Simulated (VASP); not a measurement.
# Sn2TeO3 (P6/mmm) in VASP: single point with PBE

Aim: the single point of Sn2TeO3 with PBE.

Program: VASP 6.6.1. These are calculated values, not measurements. Logs are shortened: lines on timing, memory, paths and dates and some standing lists are left out, and cuts for length are marked.

**1. The cell of the first run**

Symmetry: P6/mmm, No. 191, hexagonal system. The conventional cell has a = 4.232 Å, b = 4.232 Å, c = 9.748 Å, α = 90.00°, β = 90.00°, γ = 120.00°. Sn (site symmetry 6mm) has 1 O at 1.89 Å within 2.5 Å. Te (site symmetry 6/mmm) has 2 Sn at 2.98 Å within 3.9 Å. O (site symmetry -6m2) has 6 O at 2.44 Å and 6 Sn at 3.09 Å within 3.2 Å. O (site symmetry 6/mmm) has 2 Sn at 1.89 Å and 6 O at 2.44 Å within 2.5 Å.

The cell was generated, and may not be a known phase.

**2. Single point, PBE**

INCAR reads:

```
ALGO = Normal
EDIFF = 1E-6
ENCUT = 600
GGA = PE
GGA_COMPAT = F
ISIF = 2
ISMEAR = 0
LASPH = T
LCHARG = F
LREAL = F
LWAVE = F
NBANDS = 35
NELM = 120
PREC = Accurate
SIGMA = 0.15
```

KPOINTS reads:

```
k-points
0
Gamma
  3 3 2
```

POSCAR reads:

```
Sn2TeO3
1.0
    4.2316311610     -0.0000000030      0.0000000000
   -2.1158155779      3.6647000864      0.0000000000
    0.0000000000      0.0000000000      9.7482887022
Sn Te O
2 1 3
Direct
    0.0000000000      0.0000000000      0.6941704902
    0.0000000000      0.0000000000      0.3058295098
    0.0000000000      0.0000000000      0.0000000000
    0.3333333333      0.6666666667      0.5000000000
    0.6666666667      0.3333333333      0.5000000000
    0.0000000000      0.0000000000      0.5000000000
```

Potentials or basis: VASP PAW PBE potentials, release 64 (Sn_d, Te, O).

On the command line:

```
> cat potpaw_PBE.64/Sn_d/POTCAR potpaw_PBE.64/Te/POTCAR potpaw_PBE.64/O/POTCAR > POTCAR
> mpirun -np 1 vasp_std > vasp.out
```

OUTCAR:

```text
EDIFF = 1E-6
   ENCUT = 600
   GGA = PE
   ISIF = 2
   ISMEAR = 0
   LASPH = T
   LREAL = F
   NELM = 120
   PREC = Accurate

 ion  position               nearest neighbor table
   1  0.000  0.000  0.694-   6 1.89   3 2.98
   2  0.000  0.000  0.306-   6 1.89   3 2.98
   3  0.000  0.000  0.000-   1 2.98   2 2.98
   4  0.333  0.667  0.500-
   5  0.667  0.333  0.500-
   6  0.000  0.000  0.500-   1 1.89   2 1.89

  LATTYP: Found a hexagonal cell.
 ALAT       =     4.2316311610
 C/A-ratio  =     2.3036716413

  Lattice vectors:

 A1 = (   4.2316311610,  -0.0000000030,   0.0000000000)
 A2 = (  -2.1158155779,   3.6647000864,   0.0000000000)
 A3 = (   0.0000000000,   0.0000000000,   9.7482887022)

Analysis of symmetry for initial positions (statically):
=====================================================================
 Subroutine PRICEL returns:
 Original cell was already a primitive cell.

 Routine SETGRP: Setting up the symmetry group for a
 hexagonal supercell.

 Subroutine GETGRP returns: Found 24 space group operations
 (whereof 24 operations were pure point group operations)
 out of a pool of 24 trial point group operations.

The static configuration has the point symmetry D_6h.

Analysis of symmetry for dynamics (positions and initial velocities):
=====================================================================
 Subroutine PRICEL returns:
 Original cell was already a primitive cell.

 Routine SETGRP: Setting up the symmetry group for a
 hexagonal supercell.

 Subroutine GETGRP returns: Found 24 space group operations
 (whereof 24 operations were pure point group operations)
 out of a pool of 24 trial point group operations.

The dynamic configuration has the point symmetry D_6h.

 Subroutine INISYM returns: Found 24 space group operations
 (whereof 24 operations are pure point group operations),
 and found     1 'primitive' translations

----------------------------------------------------------------------------------------

                                     Primitive cell

  volume of cell :     151.1731

  direct lattice vectors                    reciprocal lattice vectors
     4.231631161 -0.000000003  0.000000000     0.236315492  0.136436813  0.000000000
    -2.115815578  3.664700086  0.000000000     0.000000000  0.272873626  0.000000000
     0.000000000  0.000000000  9.748288702     0.000000000  0.000000000  0.102582108

  length of vectors
     4.231631161  4.231631161  9.748288702     0.272873626  0.272873626  0.102582108

  position of ions in fractional coordinates (direct lattice)
     0.000000000  0.000000000  0.694170490
     0.000000000  0.000000000  0.305829510
     0.000000000  0.000000000  0.000000000
     0.333333333  0.666666667  0.500000000
     0.666666667  0.333333333  0.500000000
     0.000000000  0.000000000  0.500000000

  ion indices of the primitive-cell ions
   primitive index   ion index
                 1           1
                 2           2
                 3           3
                 4           4
                 5           5
                 6           6

----------------------------------------------------------------------------------------

 KPOINTS: k-points

Automatic generation of k-mesh.
 Grid dimensions read from file:
 generate k-points for:    3    3    2

 Generating k-lattice:

  Cartesian coordinates                     Fractional coordinates (reciprocal lattice)
     0.078771831  0.045478938  0.000000000     0.333333333  0.000000000  0.000000000
     0.000000000  0.090957875  0.000000000     0.000000000  0.333333333  0.000000000
     0.000000000  0.000000000  0.051291054     0.000000000  0.000000000  0.500000000

  Length of vectors
     0.090957875  0.090957875  0.051291054

  Shift w.r.t. Gamma in fractional coordinates (k-lattice)
     0.000000000  0.000000000  0.000000000

 Subroutine IBZKPT returns following result:
 ===========================================

 Found      6 irreducible k-points:

 Following reciprocal coordinates:
            Coordinates               Weight
  0.000000  0.000000  0.000000      1.000000
  0.333333  0.000000  0.000000      6.000000
  0.333333  0.333333  0.000000      2.000000
  0.000000  0.000000  0.500000      1.000000
  0.333333  0.000000  0.500000      6.000000
  0.333333  0.333333  0.500000      2.000000
   k-points           NKPTS =      6   k-points in BZ     NKDIM =      6   number of bands    NBANDS=     35
   number of dos      NEDOS =    301   number of ions     NIONS =      6
   total plane-waves  NPLWV = 103680
   dimension x,y,z NGX =    36 NGY =   36 NGZ =   80
   dimension x,y,z NGXF=    72 NGYF=   72 NGZF=  160
   ions per type =               2   1   3
   NGX,Y,Z   is equivalent  to a cutoff of  14.14, 14.14, 13.64 a.u.
   NGXF,Y,Z  is equivalent  to a cutoff of  28.29, 28.29, 27.29 a.u.
 SYSTEM =  unknown system
   PREC   = accura    normal or accurate (medium, high low for compatibility)
   ISTART =      0    job   : 0-new  1-cont  2-samecut
   ICHARG =      2    charge: 1-file 2-atom 10-const
   ISPIN  =      1    spin polarized calculation?
   LNONCOLLINEAR =      F non collinear calculations
   LSORBIT =      F    spin-orbit coupling
   LASPH  =      T    aspherical Exc in radial PAW
   ENCUT  =  600.0 eV  44.10 Ry    6.64 a.u.   8.45  8.45 19.47*2*pi/ulx,y,z
   NELM   =    120;   NELMIN=  2; NELMDL= -5     # of ELM steps
   EDIFF  = 0.1E-05   stopping-criterion for ELM
   LREAL  =      F    real-space projection
   EDIFFG = 0.1E-04   stopping-criterion for IOM
   NSW    =      0    number of steps for IOM
   IBRION =     -1    ionic relax: 0-MD 1-quasi-New 2-CG
   NFREE  =      0    steps in history (QN), initial steepest desc. (CG)
   ISIF   =      2    stress and relaxation
   ISYM   =      2    0-nonsym 1-usesym 2-fastsym
   POTIM  = 0.5000    time-step for ionic-motion
   TEBEG  =    0.0;   TEEND  =   0.0 temperature during run
   PSTRESS=    0.0 pullay stress
   NELECT =      52.0000    total number of electrons
   NUPDOWN=      -1.0000    fix difference up-down
   EMIN   =  10.00;   EMAX   =-10.00  energy-range for DOS
   EFERMI =   0.00;   METHOD = LEGACY
   ISMEAR =     0;   SIGMA  =   0.15  broadening in eV -4-tet -1-fermi 0-gaus
   EFERMI_NEDOS =   21; number of points for ismear=-14 and -15
   IALGO  =     38    algorithm
   IMIX   =      4    mixing-type and parameters
     AMIX     =   0.40;   BMIX     =  1.00
     AMIX_MAG =   1.60;   BMIX_MAG =  1.00
  volume/ion in A,a.u.               =      25.20       170.03
  Fermi-wavevector in a.u.,A,eV,Ry     =   1.147055  2.167620 17.901677  1.315736
  Thomas-Fermi vector in A             =   2.283737
   LORBIT       =      0    0 simple, 1 ext, 2 COOP (PROOUT), +10 PAW based schemes
   GGA     = PE    functional components
   LHFCALC =     F    Hartree Fock is set to
   AEXX    =    0.0000 exact exchange contribution
   IVDW    =     0    specifies the selected vdW correction
   LEPSILON=     F    determine dielectric tensor
   LRPA    =     F    only Hartree local field effects (RPA)
 non-spin polarized calculation
 Gauss-broadening in eV      SIGMA  =   0.15
  energy-cutoff  :      600.00
  volume of cell :      151.17
 maximum number of plane-waves:      5090
 NGX is ok and might be reduce to    36

 number of electron      52.0000001 magnetization

 Free energy of the ion-electron system (eV)
  ---------------------------------------------------
  ext. energy  EPLUGINS =         0.00000000
  ---------------------------------------------------
  free energy    TOTEN  =       -21.46151999 eV

  energy without entropy =      -21.40813867  energy(sigma->0) =      -21.43482933

 E-fermi :   3.3281     XC(G=0):  -8.6261

 val. band max:        3.2674262974   @ k =   0.3333   0.3333   0.0000
 cond. band min:       3.4984008587   @ k =   0.0000   0.0000   0.5000
 fundamental gap:      0.2309745613
 Fermi energy:         3.3281116638

 k-point     1 :       0.0000    0.0000    0.0000
  band No.  band energies     occupation
      1     -19.3222      2.00000
      2     -18.7956      2.00000
      3     -18.7956      2.00000
      4     -18.7947      2.00000
      5     -18.7947      2.00000
      6     -18.7590      2.00000
[... 27 lines left out ...]
     34       7.9759      0.00000
     35      10.0378      0.00000

 k-point     2 :       0.3333    0.0000    0.0000
  band No.  band energies     occupation
      1     -19.3100      2.00000
      2     -18.7966      2.00000
      3     -18.7953      2.00000
      4     -18.7864      2.00000
      5     -18.7857      2.00000
      6     -18.7544      2.00000
[... 27 lines left out ...]
     34       8.3817      0.00000
     35       9.7841      0.00000

 k-point     3 :       0.3333    0.3333    0.0000
  band No.  band energies     occupation
      1     -19.3040      2.00000
      2     -18.7895      2.00000
      3     -18.7895      2.00000
      4     -18.7882      2.00000
      5     -18.7882      2.00000
      6     -18.7526      2.00000
[... 27 lines left out ...]
     34      10.0529      0.00000
     35      10.0529      0.00000

 k-point     4 :       0.0000    0.0000    0.5000
  band No.  band energies     occupation
      1     -19.3219      2.00000
      2     -18.7956      2.00000
      3     -18.7956      2.00000
      4     -18.7947      2.00000
      5     -18.7947      2.00000
      6     -18.7595      2.00000
[... 27 lines left out ...]
     34       9.6300      0.00000
     35       9.7049      0.00000

 k-point     5 :       0.3333    0.0000    0.5000
  band No.  band energies     occupation
      1     -19.3097      2.00000
      2     -18.7966      2.00000
      3     -18.7953      2.00000
      4     -18.7864      2.00000
      5     -18.7857      2.00000
      6     -18.7549      2.00000
[... 27 lines left out ...]
     34       9.6274      0.00000
     35      10.0524      0.00000

 k-point     6 :       0.3333    0.3333    0.5000
  band No.  band energies     occupation
      1     -19.3037      2.00000
      2     -18.7895      2.00000
      3     -18.7895      2.00000
      4     -18.7882      2.00000
      5     -18.7882      2.00000
      6     -18.7531      2.00000
[... 27 lines left out ...]
     34      10.1633      0.00000
     35      10.2663      0.00000

------------------------ aborting loop because EDIFF is reached ----------------------------------------

  FORCE on cell =-STRESS in cart. coord.  units (eV):
  Direction    XX          YY          ZZ          XY          YZ          ZX
  --------------------------------------------------------------------------------------
  -------------------------------------------------------------------------------------
  Total        0.3758321      0.3758321      0.4703843      0.0000000      0.0000000      0.0000000
  in kB        3.9831790      3.9831790      4.9852707      0.0000000      0.0000000      0.0000000
  external PRESSURE =       4.3172096 kB  Pullay stress =       0.0000000 kB

 VOLUME and BASIS-vectors are now :
 -----------------------------------------------------------------------------
  energy-cutoff  :      600.00
  volume of cell :      151.17
      direct lattice vectors                 reciprocal lattice vectors
     4.231631161 -0.000000003  0.000000000     0.236315492  0.136436813  0.000000000
    -2.115815578  3.664700086  0.000000000     0.000000000  0.272873626  0.000000000
     0.000000000  0.000000000  9.748288702     0.000000000  0.000000000  0.102582108

 POSITION                                       TOTAL-FORCE (eV/Angst)
 -----------------------------------------------------------------------------------
      0.00000      0.00000      6.76697         0.000000      0.000000      0.056207
      0.00000      0.00000      2.98131         0.000000     -0.000000     -0.056207
      0.00000      0.00000      0.00000         0.000000     -0.000000      0.000000
      0.00000      2.44313      4.87414        -0.000000      0.000000     -0.000000
      2.11582      1.22157      4.87414         0.000000     -0.000000      0.000000
      0.00000      0.00000      4.87414         0.000000     -0.000000      0.000000
 -----------------------------------------------------------------------------------
    total drift:                                0.000000      0.000000     -0.000000

  FREE ENERGIE OF THE ION-ELECTRON SYSTEM (eV)
  ---------------------------------------------------
  free  energy   TOTEN  =       -21.4615199944 eV

  energy  without entropy=      -21.4081386693  energy(sigma->0) =      -21.43482933
```

It took 71 s on 1 thread of Intel Xeon Platinum 8259CL at 2.50GHz (Skylake/Cascade Lake), shared host; peak memory 0.32 GiB.

What came out:

* Free energy: -21.4615 eV
* Pressure: 0.4 GPa
* Largest force: 0.056 eV/Å
* Band gap on the k mesh: zero (bands 26 and 27 overlap by 0.77 eV)

Forces in eV/Å, atoms in the order of the input:
```
Sn   0.000  0.000  0.056
Sn   0.000  0.000 -0.056
Te   0.000  0.000  0.000
O    0.000  0.000  0.000
O    0.000  0.000  0.000
O    0.000  0.000  0.000
```

Stress tensor (GPa, compression positive):
```
0.40 0.00 0.00
0.00 0.40 0.00
0.00 0.00 0.50
```

Levels at points of the mesh, in eV from the Fermi level:
```tsv
k point	band 23	band 24	band 25	band 26	band 27	band 28	band 29	band 30
(0.00, 0.00, 0.00)	-0.86	0.22	0.22	0.65	0.91	0.91	2.79	2.79
(0.00, 0.00, 0.50)	-1.20	-0.86	0.17	0.17	0.91	0.91	3.28	3.28
```

Caveat: the k points lie up to 0.57 Å⁻¹ apart, too coarse for converged energies and pressures of a metal; semilocal functionals underestimate gaps, and a narrow one can read as zero; spin-orbit coupling is left out, which moves the levels of the heavy elements.

The gap in the log of VASP goes by the Fermi energy; the results here count the filled bands.